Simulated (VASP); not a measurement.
A run of VASP 6.6.1 is set up as follows.

POSCAR

```
Si3N4
1.0
   -3.2212040916      3.2212040916      3.2212040916
    3.2212040916     -3.2212040916      3.2212040916
    3.2212040916      3.2212040916     -3.2212040916
Si N
6 8
Direct
    0.2500000000      0.1250000000      0.8750000000
    0.8750000000      0.2500000000      0.1250000000
    0.7500000000      0.3750000000      0.6250000000
    0.6250000000      0.7500000000      0.3750000000
    0.1250000000      0.8750000000      0.2500000000
    0.3750000000      0.6250000000      0.7500000000
    0.5624397786      0.5624397786      0.5624397786
    0.4375602214      0.5000000000      0.0000000000
    0.5000000000      0.0000000000      0.9375602214
    0.0000000000      0.4375602214      0.5000000000
    0.9375602214      0.5000000000      0.0000000000
    0.0624397786      0.0624397786      0.0624397786
    0.0000000000      0.9375602214      0.5000000000
    0.5000000000      0.0000000000      0.4375602214
```

Contents of INCAR.step1:

```
PREC = Accurate
ENCUT = 520
ISMEAR = 0
SIGMA = 0.02
LREAL = False
LASPH = True
NELM = 60
NBANDS = 45
GGA = PE
ALGO = Normal
EDIFF = 1E-4
LWAVE = True
LCHARG = False
```

File INCAR.step2:

```
PREC = Accurate
ENCUT = 520
EDIFF = 1E-6
ISMEAR = 0
SIGMA = 0.02
LREAL = False
LASPH = True
NELM = 60
ALGO = Normal
ISIF = 2
LWAVE = False
LCHARG = False
METAGGA = R2SCAN
LMIXTAU = True
NBANDS = 45
ISTART = 1
```

File KPOINTS:

```
Automatic mesh
0
Gamma
  6 6 6
```

Potentials or basis: VASP PAW PBE potentials, release 64 (Si, N).

Command:

```console
$ cat potpaw_PBE.64/Si/POTCAR potpaw_PBE.64/N/POTCAR > POTCAR
$ cp INCAR.step1 INCAR
$ mpirun -np 1 vasp_std > vasp.out
$ cp INCAR.step2 INCAR
$ mpirun -np 1 vasp_std > vasp.out
```

Problem. What does it give for the pressure?

Solution. -0.1 GPa.

Problem. Estimate the largest force.

Solution. 0.004 eV/Å.

Problem. What does it give for the band gap on the k mesh?

Solution. 4.75 eV (least direct gap 4.93 eV).

Forces in eV/Å, atoms in the order of the input:
```
Si   0.000  0.000  0.000
Si   0.000  0.000  0.000
Si   0.000  0.000  0.000
Si   0.000  0.000  0.000
Si   0.000  0.000  0.000
Si   0.000  0.000  0.000
N    0.002  0.002  0.002
N    0.002 -0.002 -0.002
N   -0.002 -0.002  0.002
N   -0.002  0.002 -0.002
N    0.002 -0.002 -0.002
N    0.002  0.002  0.002
N   -0.002  0.002 -0.002
N   -0.002 -0.002  0.002
```

Caveat: the PAW data sets were made with another functional, which shifts forces and pressure a little. r2SCAN opens gaps a little over a GGA but as a rule still falls short of measured ones.

Cost: the r2SCAN single point behind this (14 atoms in its input) took 3.5 min of wall time on one MPI rank of Intel Xeon 6975P-C (Granite Rapids). The host was shared, so the time is rough.
